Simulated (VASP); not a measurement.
# Ca3Mg (P-6m2) in VASP: notebook

Runs on Ca3Mg. Level: LDA. Tasks: single point, relaxation of cell and atoms.

Everything below comes from runs of VASP 6.6.1. Logs are shortened: lines on timing, memory, paths and dates and some standing lists are left out, and cuts for length are marked.

## Step 1: The cell of the first run

It takes space group P-6m2 (No. 187, hexagonal). Conventional cell: a = 3.690 Å, b = 3.690 Å, c = 11.629 Å, α = 90.00°, β = 90.00°, γ = 120.00°. Within 4.8 Å of Ca (site symmetry -6m2) lie 12 Ca at 3.69 to 3.80 Å. Within 4.5 Å of Ca (site symmetry 3m) lie 3 Mg at 3.42 Å and 9 Ca at 3.69 to 3.80 Å. Mg (site symmetry -6m2) has 6 Ca at 3.42 Å and 6 Mg at 3.69 Å within 4.5 Å.

## Step 2: Single point, LDA

Input file INCAR:

```
ALGO     = Fast           # electronic algorithm
EDIFF    = 1E-7           # SCF threshold, eV
ENCUT    = 520            # plane-wave cutoff, eV
ISIF     = 2              # what is computed and relaxed
ISMEAR   = 0              # smearing method
LASPH    = True           # aspherical terms in the spheres
LCHARG   = True           # write CHGCAR
LELF     = True           # ELF
LREAL    = False          # projectors in reciprocal space
LVHAR    = True         
LWAVE    = False          # write WAVECAR
NBANDS   = 24             # bands
NELM     = 60             # most SCF steps
PREC     = Accurate       # precision mode
SIGMA    = 0.1            # smearing width, eV
```

Input file KPOINTS:

```
k-points
0
Gamma
  12 12 4
```

Input file POSCAR:

```
Ca3Mg
1.0
    3.6900441456      0.0000000000      0.0000000000
   -1.8450220728      3.1956719712      0.0000000000
    0.0000000000      0.0000000000     11.6291327915
Ca Mg
3 1
Direct
    0.6666666667      0.3333333333      0.0000000000
    0.0000000000      0.0000000000      0.2704418207
    0.0000000000      0.0000000000      0.7295581793
    0.6666666667      0.3333333333      0.5000000000
```

Potentials or basis: VASP PAW LDA potentials, release 64 (Ca_sv, Mg).

The run is started by

```console
> cat potpaw_LDA.64/Ca_sv/POTCAR potpaw_LDA.64/Mg/POTCAR > POTCAR
> mpirun -np 1 vasp_std > vasp.out
```

OUTCAR:

```text
EDIFF = 1E-7
   ENCUT = 520
   ISIF = 2
   ISMEAR = 0
   LASPH = True
   LREAL = False
   NELM = 60
   PREC = Accurate

 ion  position               nearest neighbor table
   1  0.667  0.333  0.000-
   2  0.000  0.000  0.270-   4 3.42   4 3.42   4 3.42
   3  0.000  0.000  0.730-   4 3.42   4 3.42   4 3.42
   4  0.667  0.333  0.500-   2 3.42   3 3.42   2 3.42   3 3.42   2 3.42   3 3.42

  LATTYP: Found a hexagonal cell.
 ALAT       =     3.6900441456
 C/A-ratio  =     3.1514887987

  Lattice vectors:

 A1 = (   3.6900441456,   0.0000000000,   0.0000000000)
 A2 = (  -1.8450220728,   3.1956719712,   0.0000000000)
 A3 = (   0.0000000000,   0.0000000000,  11.6291327915)

Analysis of symmetry for initial positions (statically):
=====================================================================
 Subroutine PRICEL returns:
 Original cell was already a primitive cell.

 Routine SETGRP: Setting up the symmetry group for a
 hexagonal supercell.

 Subroutine GETGRP returns: Found 12 space group operations
 (whereof 12 operations were pure point group operations)
 out of a pool of 24 trial point group operations.

The static configuration has the point symmetry D_3h.

Analysis of symmetry for dynamics (positions and initial velocities):
=====================================================================
 Subroutine PRICEL returns:
 Original cell was already a primitive cell.

 Routine SETGRP: Setting up the symmetry group for a
 hexagonal supercell.

 Subroutine GETGRP returns: Found 12 space group operations
 (whereof 12 operations were pure point group operations)
 out of a pool of 24 trial point group operations.

The dynamic configuration has the point symmetry D_3h.

 Subroutine INISYM returns: Found 12 space group operations
 (whereof 12 operations are pure point group operations),
 and found     1 'primitive' translations

----------------------------------------------------------------------------------------

                                     Primitive cell

  volume of cell :     137.1327

  direct lattice vectors                    reciprocal lattice vectors
     3.690044146  0.000000000  0.000000000     0.270999468  0.156461616  0.000000000
    -1.845022073  3.195671971  0.000000000     0.000000000  0.312923231  0.000000000
     0.000000000  0.000000000 11.629132792     0.000000000  0.000000000  0.085990935

  length of vectors
     3.690044146  3.690044146 11.629132792     0.312923231  0.312923231  0.085990935

  position of ions in fractional coordinates (direct lattice)
     0.666666667  0.333333333  0.000000000
     0.000000000  0.000000000  0.270441821
     0.000000000  0.000000000  0.729558179
     0.666666667  0.333333333  0.500000000

  ion indices of the primitive-cell ions
   primitive index   ion index
                 1           1
                 2           2
                 3           3
                 4           4

----------------------------------------------------------------------------------------

 KPOINTS: k-points

Automatic generation of k-mesh.
 Grid dimensions read from file:
 generate k-points for:   12   12    4

 Generating k-lattice:

  Cartesian coordinates                     Fractional coordinates (reciprocal lattice)
     0.022583289  0.013038468  0.000000000     0.083333333 -0.000000000  0.000000000
     0.000000000  0.026076936  0.000000000     0.000000000  0.083333333  0.000000000
     0.000000000  0.000000000  0.021497734     0.000000000  0.000000000  0.250000000

  Length of vectors
     0.026076936  0.026076936  0.021497734

  Shift w.r.t. Gamma in fractional coordinates (k-lattice)
     0.000000000  0.000000000  0.000000000

 Subroutine IBZKPT returns following result:
 ===========================================

 Found     57 irreducible k-points:

 Following reciprocal coordinates:
            Coordinates               Weight
  0.000000  0.000000  0.000000      1.000000
  0.083333  0.000000  0.000000      6.000000
  0.166667  0.000000  0.000000      6.000000
  0.250000  0.000000  0.000000      6.000000
  0.333333  0.000000  0.000000      6.000000
  0.416667 -0.000000  0.000000      6.000000
[... 16 lines left out ...]
  0.250000  0.000000  0.250000     12.000000
  0.333333  0.000000  0.250000     12.000000
 [... further k-points ...]
   k-points           NKPTS =     57   k-points in BZ     NKDIM =     57   number of bands    NBANDS=     24
   number of dos      NEDOS =    301   number of ions     NIONS =      4
   total plane-waves  NPLWV =  70560
   dimension x,y,z NGX =    28 NGY =   28 NGZ =   90
   dimension x,y,z NGXF=    56 NGYF=   56 NGZF=  180
   ions per type =               3   1
   NGX,Y,Z   is equivalent  to a cutoff of  12.61, 12.61, 12.87 a.u.
   NGXF,Y,Z  is equivalent  to a cutoff of  25.23, 25.23, 25.73 a.u.
 SYSTEM =  unknown system
   PREC   = accura    normal or accurate (medium, high low for compatibility)
   ISTART =      0    job   : 0-new  1-cont  2-samecut
   ICHARG =      2    charge: 1-file 2-atom 10-const
   ISPIN  =      1    spin polarized calculation?
   LNONCOLLINEAR =      F non collinear calculations
   LSORBIT =      F    spin-orbit coupling
   LASPH  =      T    aspherical Exc in radial PAW
   ENCUT  =  520.0 eV  38.22 Ry    6.18 a.u.   6.86  6.86 21.62*2*pi/ulx,y,z
   NELM   =     60;   NELMIN=  2; NELMDL= -5     # of ELM steps
   EDIFF  = 0.1E-06   stopping-criterion for ELM
   LREAL  =      F    real-space projection
   EDIFFG = 0.1E-05   stopping-criterion for IOM
   NSW    =      0    number of steps for IOM
   IBRION =     -1    ionic relax: 0-MD 1-quasi-New 2-CG
   NFREE  =      0    steps in history (QN), initial steepest desc. (CG)
   ISIF   =      2    stress and relaxation
   ISYM   =      2    0-nonsym 1-usesym 2-fastsym
   POTIM  = 0.5000    time-step for ionic-motion
   TEBEG  =    0.0;   TEEND  =   0.0 temperature during run
   PSTRESS=    0.0 pullay stress
   NELECT =      32.0000    total number of electrons
   NUPDOWN=      -1.0000    fix difference up-down
   EMIN   =  10.00;   EMAX   =-10.00  energy-range for DOS
   EFERMI =   0.00;   METHOD = LEGACY
   ISMEAR =     0;   SIGMA  =   0.10  broadening in eV -4-tet -1-fermi 0-gaus
   EFERMI_NEDOS =   21; number of points for ismear=-14 and -15
   IALGO  =     68    algorithm
   IMIX   =      4    mixing-type and parameters
     AMIX     =   0.40;   BMIX     =  1.00
     AMIX_MAG =   1.60;   BMIX_MAG =  1.00
  volume/ion in A,a.u.               =      34.28       231.35
  Fermi-wavevector in a.u.,A,eV,Ry     =   1.007885  1.904627 13.821245  1.015833
  Thomas-Fermi vector in A             =   2.140718
   LORBIT       =      0    0 simple, 1 ext, 2 COOP (PROOUT), +10 PAW based schemes
   GGA     = CA    functional components
   LHFCALC =     F    Hartree Fock is set to
   AEXX    =    0.0000 exact exchange contribution
   IVDW    =     0    specifies the selected vdW correction
   LEPSILON=     F    determine dielectric tensor
   LRPA    =     F    only Hartree local field effects (RPA)
 non-spin polarized calculation
 RMM-DIIS sequential band-by-band and
 Gauss-broadening in eV      SIGMA  =   0.10
  energy-cutoff  :      520.00
  volume of cell :      137.13
 maximum number of plane-waves:      3726
 NGX is ok and might be reduce to    28

 number of electron      32.0000000 magnetization

 Free energy of the ion-electron system (eV)
  ---------------------------------------------------
  ext. energy  EPLUGINS =         0.00000000
  ---------------------------------------------------
  free energy    TOTEN  =        -8.35838449 eV

  energy without entropy =       -8.33708543  energy(sigma->0) =       -8.34773496

 E-fermi :   2.2417     XC(G=0):  -8.3689

 val. band max:        2.2399445362   @ k =   0.2500   0.0833   0.0000
 cond. band min:       2.2547569364   @ k =   0.3333   0.3333   0.2500
 fundamental gap:      0.0148124001
 Fermi energy:         2.2416834996

 k-point     1 :       0.0000    0.0000    0.0000
  band No.  band energies     occupation
      1     -39.0605      2.00000
      2     -38.9764      2.00000
      3     -38.9757      2.00000
      4     -20.3996      2.00000
      5     -20.2897      2.00000
      6     -20.2704      2.00000
[... 16 lines left out ...]
     23       4.7149      0.00000
     24       4.8380      0.00000

 k-point     2 :       0.0833    0.0000    0.0000
  band No.  band energies     occupation
      1     -39.0590      2.00000
      2     -38.9750      2.00000
      3     -38.9743      2.00000
      4     -20.3959      2.00000
      5     -20.2964      2.00000
      6     -20.2753      2.00000
[... 16 lines left out ...]
     23       4.7037      0.00000
     24       4.8001      0.00000

 k-point     3 :       0.1667    0.0000    0.0000
  band No.  band energies     occupation
      1     -39.0550      2.00000
      2     -38.9711      2.00000
      3     -38.9706      2.00000
      4     -20.3861      2.00000
      5     -20.3297      2.00000
      6     -20.2827      2.00000
[... 16 lines left out ...]
     23       4.9404      0.00000
     24       5.0252      0.00000

 k-point     4 :       0.2500    0.0000    0.0000
  band No.  band energies     occupation
      1     -39.0495      2.00000
      2     -38.9657      2.00000
      3     -38.9654      2.00000
      4     -20.3792      2.00000
      5     -20.3744      2.00000
      6     -20.2950      2.00000
[... 16 lines left out ...]
     23       5.1015      0.00000
     24       5.2199      0.00000

 k-point     5 :       0.3333    0.0000    0.0000
  band No.  band energies     occupation
      1     -39.0440      2.00000
      2     -38.9604      2.00000
      3     -38.9602      2.00000
      4     -20.4289      2.00000
      5     -20.3743      2.00000
      6     -20.3354      2.00000
[... 16 lines left out ...]
     23       4.9734      0.00000
     24       5.1816      0.00000

 k-point     6 :       0.4167   -0.0000    0.0000
  band No.  band energies     occupation
      1     -39.0400      2.00000
      2     -38.9565      2.00000
      3     -38.9564      2.00000
      4     -20.4650      2.00000
      5     -20.3938      2.00000
      6     -20.3717      2.00000
[... 16 lines left out ...]
     23       4.8632      0.00000
     24       5.1554      0.00000
[... 379 lines left out ...]
 k-point    21 :       0.0833    0.0000    0.2500
  band No.  band energies     occupation
      1     -39.0590      2.00000
      2     -38.9750      2.00000
      3     -38.9743      2.00000
      4     -20.3962      2.00000
      5     -20.2959      2.00000
      6     -20.2750      2.00000
[... 16 lines left out ...]
     23       4.7195      0.00000
     24       4.7875      0.00000

 k-point    22 :       0.1667    0.0000    0.2500
  band No.  band energies     occupation
      1     -39.0550      2.00000
      2     -38.9711      2.00000
      3     -38.9705      2.00000
      4     -20.3863      2.00000
      5     -20.3295      2.00000
      6     -20.2827      2.00000
[... 16 lines left out ...]
     23       4.9473      0.00000
     24       5.0045      0.00000

 k-point    23 :       0.2500    0.0000    0.2500
  band No.  band energies     occupation
      1     -39.0495      2.00000
      2     -38.9658      2.00000
      3     -38.9654      2.00000
      4     -20.3792      2.00000
      5     -20.3745      2.00000
      6     -20.2950      2.00000
[... 16 lines left out ...]
     23       5.0378      0.00000
     24       5.0940      0.00000

 k-point    24 :       0.3333    0.0000    0.2500
  band No.  band energies     occupation
      1     -39.0440      2.00000
      2     -38.9604      2.00000
      3     -38.9602      2.00000
      4     -20.4288      2.00000
      5     -20.3744      2.00000
      6     -20.3353      2.00000
[... 16 lines left out ...]
     23       4.9343      0.00000
     24       5.1220      0.00000

 [... further k-points ...]

------------------------ aborting loop because EDIFF is reached ----------------------------------------

  FORCE on cell =-STRESS in cart. coord.  units (eV):
  Direction    XX          YY          ZZ          XY          YZ          ZX
  --------------------------------------------------------------------------------------
  -------------------------------------------------------------------------------------
  Total       -0.0570735     -0.0570735     -0.0746721      0.0000000      0.0000000      0.0000000
  in kB       -0.6668134     -0.6668134     -0.8724247      0.0000000      0.0000000      0.0000000
  external PRESSURE =      -0.7353505 kB  Pullay stress =       0.0000000 kB

 VOLUME and BASIS-vectors are now :
 -----------------------------------------------------------------------------
  energy-cutoff  :      520.00
  volume of cell :      137.13
      direct lattice vectors                 reciprocal lattice vectors
     3.690044146  0.000000000  0.000000000     0.270999468  0.156461616  0.000000000
    -1.845022073  3.195671971  0.000000000     0.000000000  0.312923231  0.000000000
     0.000000000  0.000000000 11.629132792     0.000000000  0.000000000  0.085990935

 POSITION                                       TOTAL-FORCE (eV/Angst)
 -----------------------------------------------------------------------------------
      1.84502      1.06522      0.00000        -0.000000      0.000000      0.000000
      0.00000      0.00000      3.14500         0.000000      0.000000      0.017236
      0.00000      0.00000      8.48413         0.000000     -0.000000     -0.017236
      1.84502      1.06522      5.81457         0.000000      0.000000      0.000000
 -----------------------------------------------------------------------------------
    total drift:                               -0.000000      0.000000      0.000000

  FREE ENERGIE OF THE ION-ELECTRON SYSTEM (eV)
  ---------------------------------------------------
  free  energy   TOTEN  =        -8.3583844874 eV

  energy  without entropy=       -8.3370854262  energy(sigma->0) =       -8.34773496
```

Run time: 2.5 min. Hardware: 1 thread of Intel Xeon 6975P-C (Granite Rapids), shared host; peak memory 0.31 GiB.

What came out:

* Free energy: -8.3584 eV
* Pressure: -0.1 GPa
* Largest force: 0.017 eV/Å
* Band gap on the k mesh: zero (bands 16 and 17 overlap by 0.28 eV)

Forces on the atoms (eV/Å):
```
Ca   0.000  0.000  0.000
Ca   0.000  0.000  0.017
Ca   0.000  0.000 -0.017
Mg   0.000  0.000  0.000
```

Levels at points of the mesh, in eV from the Fermi level:
| k point | band 14 | band 15 | band 16 | band 17 | band 18 | band 19 |
| --- | --- | --- | --- | --- | --- | --- |
| (0.00, 0.00, 0.00) | -3.50 | -3.29 | -0.99 | -0.13 | 1.55 | 1.74 |
| (0.50, 0.00, 0.00) | -1.40 | -0.77 | -0.66 | 0.05 | 0.14 | 0.44 |
| (0.00, 0.00, 0.50) | -4.03 | -2.18 | -2.03 | 0.71 | 0.83 | 2.01 |
| (0.50, 0.00, 0.50) | -1.36 | -0.93 | -0.57 | -0.04 | 0.20 | 0.49 |

## Step 3: Relaxation of cell and atoms, LDA

This run uses another cell than the first one, of 37.73 Å³/atom.

Input file INCAR:

```
SYSTEM = Ca3Mg
PREC = Accurate ; ENCUT = 600
EDIFF = 1E-6 ; ISMEAR = 0
SIGMA = 0.1 ; LREAL = .FALSE.
LASPH = .TRUE. ; NELM = 100
ALGO = Fast ; ISIF = 3
LWAVE = .FALSE. ; LCHARG = .FALSE.
IBRION = 2 ; NSW = 70
EDIFFG = -0.005
```

Input file KPOINTS:

```
regular mesh
0
G
  12 12 4
  0 0 0
```

Input file POSCAR:

```
Ca3Mg
1.0
    3.8199436617      0.0000000000      0.0000000000
   -1.9099718308      3.3081682520      0.0000000000
    0.0000000000      0.0000000000     11.9442740922
Ca Mg
3 1
Direct
    0.6666666667      0.3333333333      0.0000000000
    0.0000000000      0.0000000000      0.2719835388
    0.0000000000      0.0000000000      0.7280164612
    0.6666666667      0.3333333333      0.5000000000
```

Potentials or basis: VASP PAW LDA potentials, release 64 (Ca_sv, Mg).

The run is started by

```console
> cat potpaw_LDA.64/Ca_sv/POTCAR potpaw_LDA.64/Mg/POTCAR > POTCAR
> mpirun -np 1 vasp_std > vasp.out
```

Wall time 12 min (1 thread of Intel Xeon 6975P-C (Granite Rapids), shared host); peak memory 0.4 GiB.

The run converged. Its results:

```yaml
Free_energy: -8.3596 eV
Relaxed_volume: 34.20 Å³/atom
Relaxed_cell: a = 3.688 Å, b = 3.688 Å, c = 11.613 Å, α = 90.00°, β = 90.00°, γ = 120.00°
Space_group_after_relaxing_to_0.1_Å: P-6m2 (No. 187)
Energy_gained_by_relaxing: 21.0 meV/atom
Ionic_steps: 11
Pressure_after_relaxing: 0.0 GPa
Band_gap_on_the_k_mesh: zero (bands 16 and 17 overlap by 0.27 eV)
```

Forces in eV/Å, atoms in the order of the input:
```
Ca   0.000  0.000  0.000
Ca   0.000  0.000  0.002
Ca   0.000  0.000 -0.002
Mg   0.000  0.000  0.000
```

The path:
| step | energy change (eV) | largest force (eV/Å) | pressure (GPa) | volume (Å³) |
| --- | --- | --- | --- | --- |
| 1 | 0.0000 | 0.0289 | -1.80 | 150.94 |
| 2 | -0.0721 | 0.0080 | -0.70 | 141.89 |
| 3 | -0.0826 | 0.0296 | -0.07 | 137.52 |
| 4 | -0.0826 | 0.0317 | 0.00 | 137.12 |
| 5 | -0.0832 | 0.0278 | 0.00 | 137.04 |
| 6 | -0.0837 | 0.0191 | 0.01 | 136.83 |
| 7 | -0.0837 | 0.0213 | 0.01 | 136.87 |
| 8 | -0.0838 | 0.0158 | 0.01 | 136.92 |
| 9 | -0.0838 | 0.0046 | -0.02 | 137.07 |
| 10 | -0.0838 | 0.0004 | -0.04 | 137.10 |
| 11 | -0.0839 | 0.0024 | 0.01 | 136.80 |

Final structure:
```cif
data_structure
_symmetry_space_group_name_H-M 'P 1'
_symmetry_Int_Tables_number 1
_cell_length_a 3.6880
_cell_length_b 3.6880
_cell_length_c 11.6133
_cell_angle_alpha 90.000
_cell_angle_beta 90.000
_cell_angle_gamma 120.000
_cell_volume 136.80
loop_
_atom_site_label
_atom_site_type_symbol
_atom_site_fract_x
_atom_site_fract_y
_atom_site_fract_z
_atom_site_occupancy
Ca1 Ca 0.66667 0.33333 0.00000 1
Ca2 Ca 0.00000 0.00000 0.27090 1
Ca3 Ca 0.00000 0.00000 0.72910 1
Mg1 Mg 0.66667 0.33333 0.50000 1
```

Levels at points of the mesh, in eV from the Fermi level:
| k point | band 13 | band 14 | band 15 | band 16 | band 17 | band 18 | band 19 | band 20 |
| --- | --- | --- | --- | --- | --- | --- | --- | --- |
| (0.00, 0.00, 0.00) | -5.00 | -3.50 | -3.29 | -0.99 | -0.12 | 1.56 | 1.73 | 2.36 |
| (0.50, 0.00, 0.00) | -1.76 | -1.41 | -0.77 | -0.66 | 0.05 | 0.14 | 0.44 | 0.47 |
| (0.00, 0.00, 0.50) | -4.93 | -4.03 | -2.18 | -2.03 | 0.72 | 0.83 | 2.01 | 2.37 |
| (0.50, 0.00, 0.50) | -1.75 | -1.37 | -0.93 | -0.57 | -0.03 | 0.20 | 0.49 | 0.55 |
